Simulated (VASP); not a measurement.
Fe2PbO, 4 atoms in the cell. Symmetry: P4/mmm, No. 123, tetragonal system. The conventional cell has a = 3.800 Å, b = 3.800 Å, c = 4.150 Å, α = 90.00°, β = 90.00°, γ = 90.00°. Fe (site symmetry mmm) has 2 O at 1.90 Å within 2.5 Å. Within 3.9 Å of Pb (site symmetry 4/mmm) lie 8 Fe at 2.81 Å and 8 O at 3.39 Å and 4 Pb at 3.80 Å. O (site symmetry 4/mmm) has 4 Fe at 1.90 Å within 2.5 Å. 

| Item | Value |
| --- | --- |
| Program | VASP 6.6.1 |
| Task | relaxation of cell and atoms |
| Functional | PBE |
| Potentials or basis | VASP PAW PBE potentials, release 64 (Fe, Pb_d, O) |
| Cutoff | 600 eV |
| k mesh | 5 × 5 × 5 |
| Occupations | gaussian, width 0.2 eV |
| Spin | collinear spin, ferromagnetic start |
| Starting moments | [4.0, 4.0, 0.0, 0.0] μB |
| Dipole correction | no |
| Further INCAR settings | ALGO = Normal; EDIFF = 1e-07; IBRION = 2; EDIFFG = -0.08; NSW = 36; ISIF = 3 |

Potentials or basis: VASP PAW PBE potentials, release 64 (Fe, Pb_d, O).

Run with:

```sh
$ cat potpaw_PBE.64/Fe/POTCAR potpaw_PBE.64/Pb_d/POTCAR potpaw_PBE.64/O/POTCAR > POTCAR
$ mpirun -np 1 vasp_std > vasp.out
```

Hardware: 1 thread of Oxide Virtual Turin-like Processor (shared host).

Q: How long does it take, and how much memory?

A: It took 2.9 min on 1 thread of Oxide Virtual Turin-like Processor, on a shared host, peak memory 0.21 GiB. Counts: scf iterations 61, k points 18, ion steps 5.
